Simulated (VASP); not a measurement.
# TaSe2 in VASP: single point with PBEsol+D3(BJ)

Aim: the single point of TaSe2 with PBEsol+D3(BJ).

Everything below comes from runs of VASP 6.6.1. Logs are shortened: lines on timing, memory, paths and dates and some standing lists are left out, and cuts for length are marked.

## Step 1: The cell of the first run

The cell holds a slab with vacuum, 3 atoms: a = 3.374 Å, b = 3.374 Å, c = 21.540 Å, α = 90.00°, β = 90.00°, γ = 120.00°.

## Step 2: Single point, PBEsol+D3(BJ)

File INCAR:

```
ALGO = Normal
DIPOL = 0.5 0.5 0.427
EDIFF = 1E-6
ENCUT = 400
GGA = PS
GGA_COMPAT = F
IDIPOL = 3
ISIF = 2
ISMEAR = 0
IVDW = 12
LASPH = T
LCHARG = T
LDIPOL = T
LELF = T
LREAL = F
LVACPOTAV = T
LVHAR = T
LWAVE = F
NBANDS = 18
NELM = 120
NELMDL = -8
PREC = Accurate
SIGMA = 0.04
```

File KPOINTS:

```
k-points
0
Gamma
  12 12 1
```

File POSCAR:

```
TaSe2
1.0
    3.3738320620      0.0000000000      0.0000000000
   -1.6869160310      2.9218242738      0.0000000000
    0.0000000000      0.0000000000     21.5400000000
Se Ta
2 1
Direct
    0.6666666667      0.3333333333      0.3494794310
    0.6666666667      0.3333333333      0.5051413220
    0.3333333333      0.6666666667      0.4275599603
```

Potentials or basis: VASP PAW PBE potentials, release 64 (Se, Ta_pv).

Run with:

```sh
> cat potpaw_PBE.64/Se/POTCAR potpaw_PBE.64/Ta_pv/POTCAR > POTCAR
> mpirun -np 1 vasp_std > vasp.out
```

OUTCAR:

```text
EDIFF = 1E-6
   ENCUT = 400
   GGA = PS
   ISIF = 2
   ISMEAR = 0
   IVDW = 12
   LASPH = T
   LREAL = F
   NELM = 120
   NELMDL = -8
   PREC = Accurate
 IVDW          = 12

 ion  position               nearest neighbor table
   1  0.667  0.333  0.349-   3 2.57   3 2.57   3 2.57
   2  0.667  0.333  0.505-   3 2.57   3 2.57   3 2.57
   3  0.333  0.667  0.428-   2 2.57   2 2.57   2 2.57   1 2.57   1 2.57   1 2.57

  LATTYP: Found a hexagonal cell.
 ALAT       =     3.3738320620
 C/A-ratio  =     6.3844315912

  Lattice vectors:

 A1 = (   3.3738320620,   0.0000000000,   0.0000000000)
 A2 = (  -1.6869160310,   2.9218242738,   0.0000000000)
 A3 = (   0.0000000000,   0.0000000000,  21.5400000000)

Analysis of symmetry for initial positions (statically):
=====================================================================
 Subroutine PRICEL returns:
 Original cell was already a primitive cell.

 Routine SETGRP: Setting up the symmetry group for a
 hexagonal supercell.

 Subroutine GETGRP returns: Found  6 space group operations
 (whereof  6 operations were pure point group operations)
 out of a pool of 24 trial point group operations.

The static configuration has the point symmetry C_3v.

Analysis of symmetry for dynamics (positions and initial velocities):
=====================================================================
 Subroutine PRICEL returns:
 Original cell was already a primitive cell.

 Routine SETGRP: Setting up the symmetry group for a
 hexagonal supercell.

 Subroutine GETGRP returns: Found  6 space group operations
 (whereof  6 operations were pure point group operations)
 out of a pool of 24 trial point group operations.

The dynamic configuration has the point symmetry C_3v.

 Subroutine INISYM returns: Found  6 space group operations
 (whereof  6 operations are pure point group operations),
 and found     1 'primitive' translations

----------------------------------------------------------------------------------------

                                     Primitive cell

  volume of cell :     212.3358

  direct lattice vectors                    reciprocal lattice vectors
     3.373832062  0.000000000  0.000000000     0.296398867  0.171125966  0.000000000
    -1.686916031  2.921824274  0.000000000     0.000000000  0.342251931  0.000000000
     0.000000000  0.000000000 21.540000000     0.000000000  0.000000000  0.046425255

  length of vectors
     3.373832062  3.373832062 21.540000000     0.342251931  0.342251931  0.046425255

  position of ions in fractional coordinates (direct lattice)
     0.666666667  0.333333333  0.349479431
     0.666666667  0.333333333  0.505141322
     0.333333333  0.666666667  0.427559960

  ion indices of the primitive-cell ions
   primitive index   ion index
                 1           1
                 2           2
                 3           3

----------------------------------------------------------------------------------------

 KPOINTS: k-points

Automatic generation of k-mesh.
 Grid dimensions read from file:
 generate k-points for:   12   12    1

 Generating k-lattice:

  Cartesian coordinates                     Fractional coordinates (reciprocal lattice)
     0.024699906  0.014260497  0.000000000     0.083333333  0.000000000  0.000000000
     0.000000000  0.028520994  0.000000000     0.000000000  0.083333333  0.000000000
     0.000000000  0.000000000  0.046425255     0.000000000  0.000000000  1.000000000

  Length of vectors
     0.028520994  0.028520994  0.046425255

  Shift w.r.t. Gamma in fractional coordinates (k-lattice)
     0.000000000  0.000000000  0.000000000

 Subroutine IBZKPT returns following result:
 ===========================================

 Found     19 irreducible k-points:

 Following reciprocal coordinates:
            Coordinates               Weight
  0.000000  0.000000  0.000000      1.000000
  0.083333 -0.000000  0.000000      6.000000
  0.166667 -0.000000  0.000000      6.000000
  0.250000 -0.000000  0.000000      6.000000
  0.333333 -0.000000  0.000000      6.000000
  0.416667 -0.000000  0.000000      6.000000
[... 11 lines left out ...]
  0.333333  0.250000  0.000000     12.000000
  0.333333  0.333333  0.000000      2.000000
   k-points           NKPTS =     19   k-points in BZ     NKDIM =     19   number of bands    NBANDS=     18
   number of dos      NEDOS =    301   number of ions     NIONS =      3
   total plane-waves  NPLWV =  82944
   dimension x,y,z NGX =    24 NGY =   24 NGZ =  144
   dimension x,y,z NGXF=    48 NGYF=   48 NGZF=  288
   ions per type =               2   1
   NGX,Y,Z   is equivalent  to a cutoff of  11.83, 11.83, 11.11 a.u.
   NGXF,Y,Z  is equivalent  to a cutoff of  23.65, 23.65, 22.23 a.u.
 SYSTEM =  unknown system
   PREC   = accura    normal or accurate (medium, high low for compatibility)
   ISTART =      0    job   : 0-new  1-cont  2-samecut
   ICHARG =      2    charge: 1-file 2-atom 10-const
   ISPIN  =      1    spin polarized calculation?
   LNONCOLLINEAR =      F non collinear calculations
   LSORBIT =      F    spin-orbit coupling
   LASPH  =      T    aspherical Exc in radial PAW
   ENCUT  =  400.0 eV  29.40 Ry    5.42 a.u.   5.50  5.50 35.13*2*pi/ulx,y,z
   NELM   =    120;   NELMIN=  2; NELMDL= -8     # of ELM steps
   EDIFF  = 0.1E-05   stopping-criterion for ELM
   LREAL  =      F    real-space projection
   EDIFFG = 0.1E-04   stopping-criterion for IOM
   NSW    =      0    number of steps for IOM
   IBRION =     -1    ionic relax: 0-MD 1-quasi-New 2-CG
   NFREE  =      0    steps in history (QN), initial steepest desc. (CG)
   ISIF   =      2    stress and relaxation
   ISYM   =      2    0-nonsym 1-usesym 2-fastsym
   POTIM  = 0.5000    time-step for ionic-motion
   TEBEG  =    0.0;   TEEND  =   0.0 temperature during run
   PSTRESS=    0.0 pullay stress
   NELECT =      23.0000    total number of electrons
   NUPDOWN=      -1.0000    fix difference up-down
   EMIN   =  10.00;   EMAX   =-10.00  energy-range for DOS
   EFERMI =   0.00;   METHOD = LEGACY
   ISMEAR =     0;   SIGMA  =   0.04  broadening in eV -4-tet -1-fermi 0-gaus
   EFERMI_NEDOS =   21; number of points for ismear=-14 and -15
   IALGO  =     38    algorithm
   IMIX   =      4    mixing-type and parameters
     AMIX     =   0.40;   BMIX     =  1.00
     AMIX_MAG =   1.60;   BMIX_MAG =  1.00
  volume/ion in A,a.u.               =      70.78       477.64
  Fermi-wavevector in a.u.,A,eV,Ry     =   0.780386  1.474716  8.285988  0.609003
  Thomas-Fermi vector in A             =   1.883687
   LORBIT       =      0    0 simple, 1 ext, 2 COOP (PROOUT), +10 PAW based schemes
   GGA     = PS    functional components
   LHFCALC =     F    Hartree Fock is set to
   AEXX    =    0.0000 exact exchange contribution
   IVDW    =    12    specifies the selected vdW correction
   LEPSILON=     F    determine dielectric tensor
   LRPA    =     F    only Hartree local field effects (RPA)
 non-spin polarized calculation
 Gauss-broadening in eV      SIGMA  =   0.04
  energy-cutoff  :      400.00
  volume of cell :      212.34
 maximum number of plane-waves:      3935
 NGX is ok and might be reduce to    24
   NGX = 11   NGY = 11   NGZ = 71

 dipolmoment           0.000000      0.000000      0.000274 electrons x Angstroem

 number of electron      23.0000004 magnetization

 dipolmoment           0.000000      0.000000     -0.001064 electrons x Angstroem

 Free energy of the ion-electron system (eV)
  ---------------------------------------------------
  ext. energy  EPLUGINS =         0.00000000
  ---------------------------------------------------
  free energy    TOTEN  =       -22.65944332 eV

  energy without entropy =      -22.65762289  energy(sigma->0) =      -22.65853310

 E-fermi :  -2.5335     XC(G=0):  -3.6272

 val. band max:       -2.5569551824   @ k =   0.2500   0.1667   0.0000
 cond. band min:      -2.4405209018   @ k =   0.1667   0.0833   0.0000
 fundamental gap:      0.1164342806
 Fermi energy:        -2.5334902959

 k-point     1 :       0.0000    0.0000    0.0000
  band No.  band energies     occupation
      1     -36.9320      2.00000
      2     -36.8127      2.00000
      3     -36.8127      2.00000
      4     -16.7685      2.00000
      5     -15.4965      2.00000
      6      -8.1845      2.00000
[... 10 lines left out ...]
     17       1.9314      0.00000
     18       2.6554      0.00000

 k-point     2 :       0.0833   -0.0000    0.0000
  band No.  band energies     occupation
      1     -36.9283      2.00000
      2     -36.8308      2.00000
      3     -36.8168      2.00000
      4     -16.6707      2.00000
      5     -15.4534      2.00000
      6      -8.0565      2.00000
[... 10 lines left out ...]
     17       2.3867      0.00000
     18       2.7928      0.00000

 k-point     3 :       0.1667   -0.0000    0.0000
  band No.  band energies     occupation
      1     -36.9183      2.00000
      2     -36.8801      2.00000
      3     -36.8281      2.00000
      4     -16.3918      2.00000
      5     -15.3308      2.00000
      6      -7.7004      2.00000
[... 10 lines left out ...]
     17       2.9315      0.00000
     18       3.1678      0.00000

 k-point     4 :       0.2500   -0.0000    0.0000
  band No.  band energies     occupation
      1     -36.9466      2.00000
      2     -36.9046      2.00000
      3     -36.8436      2.00000
      4     -15.9772      2.00000
      5     -15.1499      2.00000
      6      -7.2557      2.00000
[... 10 lines left out ...]
     17       3.4373      0.00000
     18       3.7374      0.00000

 k-point     5 :       0.3333   -0.0000    0.0000
  band No.  band energies     occupation
      1     -37.0122      2.00000
      2     -36.8908      2.00000
      3     -36.8589      2.00000
      4     -15.5092      2.00000
      5     -14.9498      2.00000
      6      -7.4918      2.00000
[... 10 lines left out ...]
     17       3.7028      0.00000
     18       4.3863      0.00000

 k-point     6 :       0.4167   -0.0000    0.0000
  band No.  band energies     occupation
      1     -37.0597      2.00000
      2     -36.8807      2.00000
      3     -36.8702      2.00000
      4     -15.1173      2.00000
      5     -14.7879      2.00000
      6      -8.0802      2.00000
[... 10 lines left out ...]
     17       2.9399      0.00000
     18       4.6002      0.00000

 k-point     7 :       0.5000   -0.0000    0.0000
  band No.  band energies     occupation
      1     -37.0769      2.00000
      2     -36.8770      2.00000
      3     -36.8742      2.00000
      4     -14.9596      2.00000
      5     -14.7245      2.00000
      6      -8.3152      2.00000
[... 10 lines left out ...]
     17       2.6715      0.00000
     18       4.8103      0.00000

 k-point     8 :       0.0833    0.0833    0.0000
  band No.  band energies     occupation
      1     -36.9215      2.00000
      2     -36.8636      2.00000
      3     -36.8255      2.00000
      4     -16.4822      2.00000
      5     -15.3705      2.00000
      6      -7.8124      2.00000
[... 10 lines left out ...]
     17       2.8131      0.00000
     18       3.0491      0.00000
[... 124 lines left out ...]
     17       4.3995      0.00000
     18       4.6766      0.00000

 k-point    15 :       0.3333    0.1667    0.0000
  band No.  band energies     occupation
      1     -37.0440      2.00000
      2     -36.9083      2.00000
      3     -36.8771      2.00000
      4     -14.9814      2.00000
      5     -14.7182      2.00000
      6      -7.7710      2.00000
[... 10 lines left out ...]
     17       3.5209      0.00000
     18       5.2090      0.00000

 k-point    16 :       0.4167    0.1667    0.0000
  band No.  band energies     occupation
      1     -37.0554      2.00000
      2     -36.9154      2.00000
      3     -36.8739      2.00000
      4     -14.8435      2.00000
      5     -14.6599      2.00000
      6      -7.9360      2.00000
[... 10 lines left out ...]
     17       2.9585      0.00000
     18       5.6865      0.00000

 k-point    17 :       0.2500    0.2500    0.0000
  band No.  band energies     occupation
      1     -37.0284      2.00000
      2     -36.9242      2.00000
      3     -36.8771      2.00000
      4     -14.9885      2.00000
      5     -14.7161      2.00000
      6      -7.5010      2.00000
[... 10 lines left out ...]
     17       4.0921      0.00000
     18       5.1230      0.00000

 k-point    18 :       0.3333    0.2500    0.0000
  band No.  band energies     occupation
      1     -37.0318      2.00000
      2     -36.9505      2.00000
      3     -36.8720      2.00000
      4     -14.7762      2.00000
      5     -14.6210      2.00000
      6      -7.5294      2.00000
[... 10 lines left out ...]
     17       3.5821      0.00000
     18       4.9438      0.00000

 k-point    19 :       0.3333    0.3333    0.0000
  band No.  band energies     occupation
      1     -37.0124      2.00000
      2     -36.9809      2.00000
      3     -36.8702      2.00000
      4     -14.7000      2.00000
      5     -14.5831      2.00000
      6      -7.3279      2.00000
[... 10 lines left out ...]
     17       3.7758      0.00000
     18       4.3624      0.00000

------------------------ aborting loop because EDIFF is reached ----------------------------------------

 Edisp (eV)   -0.83738

 E8    (eV) :    -0.5882

  FORCE on cell =-STRESS in cart. coord.  units (eV):
  Direction    XX          YY          ZZ          XY          YZ          ZX
  --------------------------------------------------------------------------------------
  -------------------------------------------------------------------------------------
  Total       0.65417     0.65417     0.23175     0.00000     0.00000     0.00000
  in kB       4.93601     4.93601     1.74866     0.00000     0.00000     0.00000
  external pressure =        3.87 kB  Pullay stress =        0.00 kB

 VOLUME and BASIS-vectors are now :
 -----------------------------------------------------------------------------
  energy-cutoff  :      400.00
  volume of cell :      212.34
      direct lattice vectors                 reciprocal lattice vectors
     3.373832062  0.000000000  0.000000000     0.296398867  0.171125966  0.000000000
    -1.686916031  2.921824274  0.000000000     0.000000000  0.342251931  0.000000000
     0.000000000  0.000000000 21.540000000     0.000000000  0.000000000  0.046425255

 POSITION                                       TOTAL-FORCE (eV/Angst)
 -----------------------------------------------------------------------------------
      1.68692      0.97394      7.52779         0.000000      0.000000     -0.019284
      1.68692      0.97394     10.88074         0.000000     -0.000000      0.138362
     -0.00000      1.94788      9.20964        -0.000000      0.000000     -0.119078
 -----------------------------------------------------------------------------------
    total drift:                                0.000000     -0.000000      0.000505

  FREE ENERGIE OF THE ION-ELECTRON SYSTEM (eV)
  ---------------------------------------------------
  free  energy   TOTEN  =       -23.4968240140 eV

  energy  without entropy=      -23.4950035862  energy(sigma->0) =      -23.49591380

 vacuum level on the upper side and lower side of the slab         2.867         2.886
```

It took 77 s on 1 thread of Intel Xeon (Emerald Rapids), shared host; peak memory 0.28 GiB.

Results:

```
Free energy                : -23.4968 eV
Largest force              : 0.138 eV/Å
Band gap on the k mesh     : zero (an odd number of electrons rules out a gap without spin polarisation)
Dispersion energy per atom : -0.279 eV
```

Forces in eV/Å, atoms in the order of the input:
```
Se   0.000  0.000 -0.019
Se   0.000  0.000  0.138
Ta   0.000  0.000 -0.119
```

Levels at points of the mesh, in eV from the Fermi level:
```tsv
k point	band 9	band 10	band 11	band 12	band 13	band 14
(0.00, 0.00, 0.00)	-1.71	-0.66	-0.66	0.58	3.49	3.49
(0.50, 0.00, 0.00)	-2.44	-1.61	-0.69	-0.38	3.51	3.78
```

Caveat: the PAW data sets were made with another functional, which shifts forces and pressure a little; spin-orbit coupling is left out, which moves the levels of the heavy elements; an odd number of electrons without spin polarisation forces a metal; a magnetic or distorted state may lie lower.

The gap in the log of VASP goes by the Fermi energy; the results here count the filled bands.